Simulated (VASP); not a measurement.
# Ga (P2_1/m) in VASP: notebook

The runs below take Ga through single point, with PBE.

All numbers are computed with VASP 6.6.1; they aren't measurements. Logs are shortened: lines on timing, memory, paths and dates and some standing lists are left out, and cuts for length are marked.

**1. The cell of the first run**

It takes space group P2_1/m (No. 11, monoclinic). The conventional cell has a = 2.640 Å, b = 3.156 Å, c = 4.363 Å, α = 90.00°, β = 106.96°, γ = 90.00°. Ga (site symmetry m) has 10 Ga at 2.58 to 3.16 Å within 3.4 Å.

**2. Single point, PBE (strained)**

Contents of INCAR:

```
SYSTEM = Ga
PREC = Accurate ; ENCUT = 520
EDIFF = 1E-7 ; ISMEAR = 0
SIGMA = 0.1 ; LREAL = .False.
LASPH = .True. ; NELM = 60
ALGO = Fast ; ISIF = 2
LWAVE = .False. ; LCHARG = .True.
GGA = PE ; LELF = .True.
LVHAR = .True. ; NBANDS = 20
```

Contents of KPOINTS:

```
regular mesh
0
Gamma
  16 12 10
  0 0 0
```

Contents of POSCAR:

```
Ga
1.0
    2.6395287649      0.0000000000      0.0010835846
    0.0000000000      3.1563825986      0.0000000000
   -1.2747167714      0.0000000000      4.1729825824
Ga
2
Direct
    0.8278958160      0.2500000000      0.1951217328
    0.1721041840      0.7500000000      0.8048782672
```

Potentials or basis: VASP PAW PBE potentials, release 64 (Ga_d).

Launch:

```sh
cat potpaw_PBE.64/Ga_d/POTCAR > POTCAR
mpirun -np 1 vasp_std > vasp.out
```

OUTCAR:

```text
SYSTEM = Ga
   PREC = Accurate
   ENCUT = 520
   EDIFF = 1E-7
   ISMEAR = 0
   LREAL = .False.
   LASPH = .True.
   NELM = 60
   ISIF = 2
   GGA = PE

 ion  position               nearest neighbor table
   1  0.828  0.250  0.195-   2 2.58   2 2.58   2 2.67   2 2.67
   2  0.172  0.750  0.805-   1 2.58   1 2.58   1 2.67   1 2.67

  LATTYP: Found a simple monoclinic cell.
 ALAT       =     2.6395289873
 B/A-ratio  =     1.1958128188
 C/A-ratio  =     1.6530730867
 COS(beta)  =    -0.2917501769

  Lattice vectors:

 A1 = (   2.6395287649,   0.0000000000,   0.0010835846)
 A2 = (   0.0000000000,   3.1563825986,   0.0000000000)
 A3 = (  -1.2747167714,   0.0000000000,   4.1729825824)

Analysis of symmetry for initial positions (statically):
=====================================================================
 Subroutine PRICEL returns:
 Original cell was already a primitive cell.

 Routine SETGRP: Setting up the symmetry group for a
 simple monoclinic supercell.

 Subroutine GETGRP returns: Found  4 space group operations
 (whereof  2 operations were pure point group operations)
 out of a pool of  4 trial point group operations.

The static configuration has the point symmetry S_2 .
 The point group associated with its full space group is C_2h.

Analysis of symmetry for dynamics (positions and initial velocities):
=====================================================================
 Subroutine PRICEL returns:
 Original cell was already a primitive cell.

 Routine SETGRP: Setting up the symmetry group for a
 simple monoclinic supercell.

 Subroutine GETGRP returns: Found  4 space group operations
 (whereof  2 operations were pure point group operations)
 out of a pool of  4 trial point group operations.

The dynamic configuration has the point symmetry S_2 .
 The point group associated with its full space group is C_2h.

 Subroutine INISYM returns: Found  4 space group operations
 (whereof  2 operations are pure point group operations),
 and found     1 'primitive' translations

----------------------------------------------------------------------------------------

                                     Primitive cell

  volume of cell :      34.7710

  direct lattice vectors                    reciprocal lattice vectors
     2.639528765  0.000000000  0.001083585     0.378808001  0.000000000  0.115714097
     0.000000000  3.156382599  0.000000000     0.000000000  0.316818373  0.000000000
    -1.274716771  0.000000000  4.172982582    -0.000098364  0.000000000  0.239606707

  length of vectors
     2.639528987  3.156382599  4.363334331     0.396087432  0.316818373  0.239606727

  position of ions in fractional coordinates (direct lattice)
     0.827895816  0.250000000  0.195121733
     0.172104184  0.750000000  0.804878267

  ion indices of the primitive-cell ions
   primitive index   ion index
                 1           1
                 2           2

----------------------------------------------------------------------------------------

 KPOINTS: regular mesh

Automatic generation of k-mesh.
 Grid dimensions read from file:
 generate k-points for:   16   12   10

 Generating k-lattice:

  Cartesian coordinates                     Fractional coordinates (reciprocal lattice)
     0.023675500  0.000000000  0.007232131     0.062500000  0.000000000  0.000000000
     0.000000000  0.026401531  0.000000000     0.000000000  0.083333333  0.000000000
    -0.000009836  0.000000000  0.023960671     0.000000000  0.000000000  0.100000000

  Length of vectors
     0.024755464  0.026401531  0.023960673

  Shift w.r.t. Gamma in fractional coordinates (k-lattice)
     0.000000000  0.000000000  0.000000000

 Subroutine IBZKPT returns following result:
 ===========================================

 Found    574 irreducible k-points:

 Following reciprocal coordinates:
            Coordinates               Weight
  0.000000  0.000000  0.000000      1.000000
  0.062500  0.000000  0.000000      2.000000
  0.125000  0.000000  0.000000      2.000000
  0.187500  0.000000 -0.000000      2.000000
  0.250000  0.000000  0.000000      2.000000
  0.312500  0.000000 -0.000000      2.000000
[... 16 lines left out ...]
  0.250000  0.166667  0.000000      4.000000
  0.312500  0.166667 -0.000000      4.000000
 [... further k-points ...]
   k-points           NKPTS =    574   k-points in BZ     NKDIM =    574   number of bands    NBANDS=     20
   number of dos      NEDOS =    301   number of ions     NIONS =      2
   total plane-waves  NPLWV =  15360
   dimension x,y,z NGX =    20 NGY =   24 NGZ =   32
   dimension x,y,z NGXF=    40 NGYF=   48 NGZF=   64
   ions per type =               2
   NGX,Y,Z   is equivalent  to a cutoff of  12.60, 12.64, 12.19 a.u.
   NGXF,Y,Z  is equivalent  to a cutoff of  25.19, 25.28, 24.38 a.u.
 SYSTEM =  Ga
   PREC   = accura    normal or accurate (medium, high low for compatibility)
   ISTART =      0    job   : 0-new  1-cont  2-samecut
   ICHARG =      2    charge: 1-file 2-atom 10-const
   ISPIN  =      1    spin polarized calculation?
   LNONCOLLINEAR =      F non collinear calculations
   LSORBIT =      F    spin-orbit coupling
   LASPH  =      T    aspherical Exc in radial PAW
   ENCUT  =  520.0 eV  38.22 Ry    6.18 a.u.   4.91  5.87  8.11*2*pi/ulx,y,z
   NELM   =     60;   NELMIN=  2; NELMDL= -5     # of ELM steps
   EDIFF  = 0.1E-06   stopping-criterion for ELM
   LREAL  =      F    real-space projection
   EDIFFG = 0.1E-05   stopping-criterion for IOM
   NSW    =      0    number of steps for IOM
   IBRION =     -1    ionic relax: 0-MD 1-quasi-New 2-CG
   NFREE  =      0    steps in history (QN), initial steepest desc. (CG)
   ISIF   =      2    stress and relaxation
   ISYM   =      2    0-nonsym 1-usesym 2-fastsym
   POTIM  = 0.5000    time-step for ionic-motion
   TEBEG  =    0.0;   TEEND  =   0.0 temperature during run
   PSTRESS=    0.0 pullay stress
   NELECT =      26.0000    total number of electrons
   NUPDOWN=      -1.0000    fix difference up-down
   EMIN   =  10.00;   EMAX   =-10.00  energy-range for DOS
   EFERMI =   0.00;   METHOD = LEGACY
   ISMEAR =     0;   SIGMA  =   0.10  broadening in eV -4-tet -1-fermi 0-gaus
   EFERMI_NEDOS =   21; number of points for ismear=-14 and -15
   IALGO  =     68    algorithm
   IMIX   =      4    mixing-type and parameters
     AMIX     =   0.40;   BMIX     =  1.00
     AMIX_MAG =   1.60;   BMIX_MAG =  1.00
  volume/ion in A,a.u.               =      17.39       117.32
  Fermi-wavevector in a.u.,A,eV,Ry     =   1.485914  2.807970 30.040841  2.207940
  Thomas-Fermi vector in A             =   2.599266
   LORBIT       =      0    0 simple, 1 ext, 2 COOP (PROOUT), +10 PAW based schemes
   GGA     = PE    functional components
   LHFCALC =     F    Hartree Fock is set to
   AEXX    =    0.0000 exact exchange contribution
   IVDW    =     0    specifies the selected vdW correction
   LEPSILON=     F    determine dielectric tensor
   LRPA    =     F    only Hartree local field effects (RPA)
 non-spin polarized calculation
 RMM-DIIS sequential band-by-band and
 Gauss-broadening in eV      SIGMA  =   0.10
  energy-cutoff  :      520.00
  volume of cell :       34.77
 maximum number of plane-waves:       954
   NGX =  9   NGY = 11   NGZ = 17

 number of electron      26.0000000 magnetization

 Free energy of the ion-electron system (eV)
  ---------------------------------------------------
  ext. energy  EPLUGINS =         0.00000000
  ---------------------------------------------------
  free energy    TOTEN  =        -5.40145374 eV

  energy without entropy =       -5.39808900  energy(sigma->0) =       -5.39977137

 E-fermi :   6.3279     XC(G=0): -11.3373

 val. band max:        6.3249521070   @ k =   0.2500   0.1667   0.0000
 cond. band min:       6.3281913286   @ k =   0.0625   0.1667   0.4000
 fundamental gap:      0.0032392216
 Fermi energy:         6.3279151050

 k-point     1 :       0.0000    0.0000    0.0000
  band No.  band energies     occupation
      1      -9.2110      2.00000
      2      -9.0656      2.00000
      3      -9.0384      2.00000
      4      -8.9868      2.00000
      5      -8.7500      2.00000
      6      -8.7416      2.00000
[... 12 lines left out ...]
     19      19.1768      0.00000
     20      19.9496      0.00000

 k-point     2 :       0.0625    0.0000    0.0000
  band No.  band energies     occupation
      1      -9.1931      2.00000
      2      -9.0587      2.00000
      3      -9.0362      2.00000
      4      -8.9692      2.00000
      5      -8.7549      2.00000
      6      -8.7545      2.00000
[... 12 lines left out ...]
     19      18.6813      0.00000
     20      20.7717      0.00000

 k-point     3 :       0.1250    0.0000    0.0000
  band No.  band energies     occupation
      1      -9.1462      2.00000
      2      -9.0358      2.00000
      3      -9.0306      2.00000
      4      -8.9232      2.00000
      5      -8.7900      2.00000
      6      -8.7651      2.00000
[... 12 lines left out ...]
     19      18.7350      0.00000
     20      21.2596      0.00000

 k-point     4 :       0.1875    0.0000   -0.0000
  band No.  band energies     occupation
      1      -9.0936      2.00000
      2      -9.0244      2.00000
      3      -8.9878      2.00000
      4      -8.8741      2.00000
      5      -8.8377      2.00000
      6      -8.7709      2.00000
[... 12 lines left out ...]
     19      18.8489      0.00000
     20      21.9742      0.00000

 k-point     5 :       0.2500    0.0000    0.0000
  band No.  band energies     occupation
      1      -9.0599      2.00000
      2      -9.0213      2.00000
      3      -8.9184      2.00000
      4      -8.8896      2.00000
      5      -8.8714      2.00000
      6      -8.7657      2.00000
[... 12 lines left out ...]
     19      19.0227      0.00000
     20      21.6185      0.00000
[... 353 lines left out ...]
      6      -8.7812      2.00000
[... 12 lines left out ...]
     19      16.5427      0.00000
     20      22.6337      0.00000

 k-point    22 :       0.1875    0.1667   -0.0000
  band No.  band energies     occupation
      1      -9.0864      2.00000
      2      -8.9869      2.00000
      3      -8.9669      2.00000
      4      -8.8899      2.00000
      5      -8.8660      2.00000
      6      -8.7858      2.00000
[... 12 lines left out ...]
     19      17.0536      0.00000
     20      20.6169      0.00000

 k-point    23 :       0.2500    0.1667    0.0000
  band No.  band energies     occupation
      1      -9.0640      2.00000
      2      -8.9704      2.00000
      3      -8.9461      2.00000
      4      -8.9192      2.00000
      5      -8.8439      2.00000
      6      -8.7708      2.00000
[... 12 lines left out ...]
     19      17.8557      0.00000
     20      18.6765      0.00000

 k-point    24 :       0.3125    0.1667   -0.0000
  band No.  band energies     occupation
      1      -9.0673      2.00000
      2      -9.0036      2.00000
      3      -8.9566      2.00000
      4      -8.8924      2.00000
      5      -8.8675      2.00000
      6      -8.7229      2.00000
[... 12 lines left out ...]
     19      17.6101      0.00000
     20      18.8170      0.00000

 [... further k-points ...]

------------------------ aborting loop because EDIFF is reached ----------------------------------------

  FORCE on cell =-STRESS in cart. coord.  units (eV):
  Direction    XX          YY          ZZ          XY          YZ          ZX
  --------------------------------------------------------------------------------------
  -------------------------------------------------------------------------------------
  Total        3.2544247      2.2783727      1.4037740      0.0000000      0.0000000      0.0616127
  in kB      149.9573454    104.9828328     64.6830804      0.0000000      0.0000000      2.8389877
  external PRESSURE =     106.5410862 kB  Pullay stress =       0.0000000 kB

 VOLUME and BASIS-vectors are now :
 -----------------------------------------------------------------------------
  energy-cutoff  :      520.00
  volume of cell :       34.77
      direct lattice vectors                 reciprocal lattice vectors
     2.639528765  0.000000000  0.001083585     0.378808001  0.000000000  0.115714097
     0.000000000  3.156382599  0.000000000     0.000000000  0.316818373  0.000000000
    -1.274716771  0.000000000  4.172982582    -0.000098364  0.000000000  0.239606707

 POSITION                                       TOTAL-FORCE (eV/Angst)
 -----------------------------------------------------------------------------------
      1.93653      0.78910      0.81514         0.151261      0.000000      1.687646
     -0.57172      2.36729      3.35893        -0.151261      0.000000     -1.687646
 -----------------------------------------------------------------------------------
    total drift:                               -0.000000     -0.000000      0.000000

  FREE ENERGIE OF THE ION-ELECTRON SYSTEM (eV)
  ---------------------------------------------------
  free  energy   TOTEN  =        -5.4014537431 eV

  energy  without entropy=       -5.3980890004  energy(sigma->0) =       -5.39977137
```

Run time: 2.9 min. Hardware: 1 thread of Intel Xeon Platinum 8488C (Sapphire Rapids), shared host; peak memory 0.39 GiB.

What came out:

| Quantity | Value |
| --- | --- |
| Free energy | -5.4015 eV |
| Pressure | 10.7 GPa |
| Largest force | 1.694 eV/Å |
| Band gap on the k mesh | zero (bands 13 and 14 overlap by 7.71 eV) |

Forces in eV/Å, atoms in the order of the input:
```
Ga   0.151  0.000  1.688
Ga  -0.151  0.000 -1.688
```

Stress tensor (GPa, compression positive):
```
15.00  0.00  0.28
 0.00 10.50  0.00
 0.28  0.00  6.47
```

Levels at points of the mesh, in eV from the Fermi level:
```csv
k point,band 11,band 12,band 13,band 14,band 15,band 16
"(0.00, 0.00, 0.00)",-12.14,-2.68,-2.62,2.15,5.98,9.62
"(0.50, 0.00, 0.00)",-6.03,-6.02,-1.61,0.42,7.13,7.57
"(0.00, 0.50, 0.00)",-8.18,-8.18,0.51,0.51,2.58,2.58
"(0.50, 0.50, 0.00)",-2.74,-2.74,-1.72,-1.72,2.41,2.41
"(0.00, 0.00, 0.50)",-11.01,-8.10,3.34,5.75,6.46,6.67
"(0.50, 0.00, 0.50)",-6.14,-5.76,-1.81,0.18,6.91,7.40
"(0.00, 0.50, 0.50)",-7.04,-7.04,-4.01,-4.01,10.89,10.89
"(0.50, 0.50, 0.50)",-2.71,-2.71,-1.65,-1.65,2.51,2.51
```

Caveat: the cell differs from its parent crystal (strained); the stress differs along the axes, from 6 to 15 GPa; forces of over 1 eV/Å act on the atoms, so gaps and moduli don't describe the material at rest.

**3. Single point, PBE (strained)**

Contents of INCAR:

```
  PREC = Accurate
  ENCUT = 520
  EDIFF = 1E-6
  ISMEAR = 0
  SIGMA = 0.1
  LREAL = False
  LASPH = True
  NELM = 100
  ALGO = Fast
  ISIF = 2
  LWAVE = False
  LCHARG = True
  GGA = PE
  LELF = True
  LVHAR = True
  NBANDS = 20
```

Contents of KPOINTS:

```
Automatic mesh
0
Gamma
  16 12 10
```

Contents of POSCAR:

```
Ga
1.0
    2.7798668644      0.0000000000      0.0296735479
    0.0000000000      3.1937929388      0.0000000000
   -1.3015135652      0.0000000000      3.9996674576
Ga
2
Direct
    0.8300419032      0.2500000000      0.2503184633
    0.1699580968      0.7500000000      0.7496815367
```

Potentials or basis: VASP PAW PBE potentials, release 64 (Ga_d).

Launch:

```sh
cat potpaw_PBE.64/Ga_d/POTCAR > POTCAR
mpirun -np 1 vasp_std > vasp.out
```

It took 2.3 min on 1 thread of Intel Xeon Platinum 8488C (Sapphire Rapids), shared host; peak memory 0.4 GiB.

It converged, with:

```yaml
Free_energy: -5.6939 eV
Pressure: 5.0 GPa
Largest_force: 0.703 eV/Å
Band_gap_on_the_k_mesh: zero (bands 13 and 14 overlap by 9.60 eV)
```

Forces in eV/Å, atoms in the order of the input:
```
Ga  -0.049  0.000 -0.701
Ga   0.049  0.000  0.701
```

Stress tensor (GPa, compression positive):
```
1.28 0.00 0.17
0.00 6.88 0.00
0.17 0.00 6.75
```

Levels at points of the mesh, in eV from the Fermi level:
```
           k point  band 9  band 10  band 11  band 12  band 13  band 14  band 15  band 16  band 17  band 18
(0.00, 0.00, 0.00)  -14.86   -14.68   -11.59    -2.47    -1.64     2.34     6.14     9.23     9.65    11.00
(0.50, 0.00, 0.00)  -14.82   -14.77    -6.57    -5.60    -1.06    -0.21     6.38     6.76     8.59     8.93
(0.00, 0.50, 0.00)  -14.81   -14.81    -7.81    -7.81     1.71     1.71     2.37     2.37    11.57    11.57
(0.50, 0.50, 0.00)  -14.71   -14.71    -2.96    -2.96    -1.82    -1.82     1.95     1.95     5.25     5.25
(0.00, 0.00, 0.50)  -14.84   -14.80    -9.26    -9.14     4.95     5.09     6.68     6.88     7.20    10.19
(0.50, 0.00, 0.50)  -14.73   -14.71    -6.53    -5.00    -2.05    -0.70     6.36     6.51    10.27    10.70
(0.00, 0.50, 0.50)  -14.83   -14.83    -5.86    -5.86    -4.65    -4.65    10.66    10.66    11.90    11.90
(0.50, 0.50, 0.50)  -14.77   -14.77    -3.00    -3.00    -1.31    -1.31     1.82     1.82     3.72     3.72
```

Caveat: the cell differs from its parent crystal (strained); the stress differs along the axes, from 1 to 7 GPa.

**4. Single point, PBE (strained and its atoms moved)**

Contents of INCAR:

```
SYSTEM = Ga
PREC = Accurate
ENCUT = 520
EDIFF = 1E-7
ISMEAR = 0
SIGMA = 0.1
LREAL = .FALSE.
LASPH = .TRUE.
NELM = 60
ALGO = Fast
ISIF = 2
LWAVE = .FALSE.
LCHARG = .FALSE.
GGA = PE
NBANDS = 20
```

Contents of KPOINTS:

```
Automatic mesh
0
G
  16 12 10
  0 0 0
```

Contents of POSCAR:

```
Ga
1.0
    2.8644420326      0.0000000000     -0.0168094536
    0.0000000000      3.3256479800      0.0000000000
   -1.4091648781      0.0000000000      4.1016293015
Ga
2
Direct
    0.9083354491      0.2500000000      0.2154564335
    0.0916645509      0.7500000000      0.7845435665
```

Launch:

```sh
cat potpaw_PBE.64/Ga_d/POTCAR > POTCAR
mpirun -np 1 vasp_std > vasp.out
```

Wall time 3.4 min (1 thread of Intel Xeon Platinum 8488C (Sapphire Rapids), shared host); peak memory 0.43 GiB.

The run converged. Its results:

- Free energy: -5.7234 eV
- Pressure: 0.3 GPa
- Largest force: 0.642 eV/Å
- Band gap on the k mesh: zero (bands 13 and 14 overlap by 7.54 eV)

Forces in eV/Å, atoms in the order of the input:
```
Ga  -0.190  0.000  0.613
Ga   0.190  0.000 -0.613
```

Stress tensor (GPa, compression positive):
```
-0.05  0.00 -0.79
 0.00  1.23  0.00
-0.79  0.00 -0.24
```

Levels at points of the mesh, in eV from the Fermi level:
| k point | band 9 | band 10 | band 11 | band 12 | band 13 | band 14 | band 15 | band 16 | band 17 | band 18 |
| --- | --- | --- | --- | --- | --- | --- | --- | --- | --- | --- |
| (0.00, 0.00, 0.00) | -14.79 | -14.65 | -10.98 | -1.85 | -1.68 | 1.91 | 5.56 | 8.16 | 9.31 | 10.28 |
| (0.50, 0.00, 0.00) | -14.71 | -14.66 | -6.39 | -4.86 | -1.57 | -0.06 | 5.65 | 6.14 | 8.97 | 9.11 |
| (0.00, 0.50, 0.00) | -14.74 | -14.74 | -7.52 | -7.52 | 1.51 | 1.51 | 2.78 | 2.78 | 10.56 | 10.56 |
| (0.50, 0.50, 0.00) | -14.73 | -14.73 | -3.15 | -3.15 | -1.47 | -1.47 | 2.44 | 2.44 | 3.59 | 3.59 |
| (0.00, 0.00, 0.50) | -14.76 | -14.75 | -9.38 | -7.80 | 3.63 | 5.48 | 5.94 | 6.11 | 6.70 | 9.39 |
| (0.50, 0.00, 0.50) | -14.80 | -14.73 | -5.85 | -5.73 | -1.34 | 0.10 | 6.69 | 7.09 | 7.23 | 7.67 |
| (0.00, 0.50, 0.50) | -14.75 | -14.75 | -6.04 | -6.04 | -3.86 | -3.86 | 9.78 | 9.78 | 11.53 | 11.53 |
| (0.50, 0.50, 0.50) | -14.69 | -14.69 | -2.54 | -2.54 | -2.26 | -2.26 | 1.85 | 1.85 | 4.79 | 4.79 |

Caveat: the cell differs from its parent crystal (strained and its atoms moved).

**5. Summary**

```csv
cell,further INCAR settings,gap on the mesh (eV),pressure (GPa),largest force (eV/Å)
"a = 2.640, b = 3.156, c = 4.363 Å, angles 90.0, 107.0, 90.0°, 2 atoms, atomic positions A",ALGO = Fast; EDIFF = 1e-07; NBANDS = 20,none,10.7,1.69
"a = 2.780, b = 3.194, c = 4.206 Å, angles 90.0, 107.4, 90.0°, 2 atoms, atomic positions B",ALGO = Fast; EDIFF = 1e-06; NBANDS = 20,none,5.0,0.70
"a = 2.864, b = 3.326, c = 4.337 Å, angles 90.0, 109.3, 90.0°, 2 atoms, atomic positions C",ALGO = Fast; EDIFF = 1e-07; NBANDS = 20,none,0.3,0.64
```

Alike in all rows: task single point; level PBE; potentials or basis VASP PAW PBE potentials, release 64 (Ga_d); no spin polarisation; k mesh 16 × 12 × 10; cutoff (eV) 520; smearing gaussian 0.1 eV.

Caveats: the stress differs along the axes, from 6 to 15 GPa (at least some runs); forces of over 1 eV/Å act on the atoms, so gaps and moduli don't describe the material at rest (at least some runs); the stress differs along the axes, from 1 to 7 GPa (at least some runs).

Total energies depend on the potentials used, so only differences within one code and one set of settings carry meaning.

The gap in the log of VASP goes by the Fermi energy; the results here count the filled bands.